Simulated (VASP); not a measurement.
Write the native input for VASP 6.6.1 that does the following.

```yaml
Task: single point
Functional: PBEsol
Potentials_or_basis: VASP PAW PBE potentials, release 64 (Mg, O)
Cutoff: 600 eV
k_mesh: 8 × 8 × 8
Occupations: gaussian, width 0.1 eV
Spin: no spin polarisation
Dipole_correction: no
Further_INCAR_settings: ALGO = Normal; EDIFF = 1e-06; NBANDS = 11
```

The structure of MgO lies in POSCAR:

```
MgO
1.0
    0.0000000000      2.0566416599      2.0566416599
    2.0566416599      0.0000000000      2.0566416599
    2.0566416599      2.0566416599      0.0000000000
Mg O
1 1
Direct
    0.0000000000      0.0000000000      0.0000000000
    0.5000000000      0.5000000000      0.5000000000
```

These files were run (other wordings do the same):

INCAR

```
PREC = Accurate ; ENCUT = 600
EDIFF = 1E-6 ; ISMEAR = 0
SIGMA = 0.1 ; LREAL = False
LASPH = True ; NELM = 120
ALGO = Normal ; ISIF = 2
LWAVE = False ; LCHARG = False
GGA = PS ; NBANDS = 11
GGA_COMPAT = False
```

KPOINTS

```
regular mesh
0
Gamma
  8 8 8
```

Potentials or basis: VASP PAW PBE potentials, release 64 (Mg, O).

Launch:

```console
$ cat potpaw_PBE.64/Mg/POTCAR potpaw_PBE.64/O/POTCAR > POTCAR
$ mpirun -np 1 vasp_std > vasp.out
```

Results of the run:

```json
{
  "Pressure": "12.7 GPa",
  "Band gap on the k mesh": "5.36 eV"
}
```

Caveat: the cell stands under pressure; the PAW data sets were made with another functional, which shifts forces and pressure a little.

Run time: 10 s on 1 thread of Intel Xeon 8259CL, with other jobs on the host, peak memory 0.14 GiB.
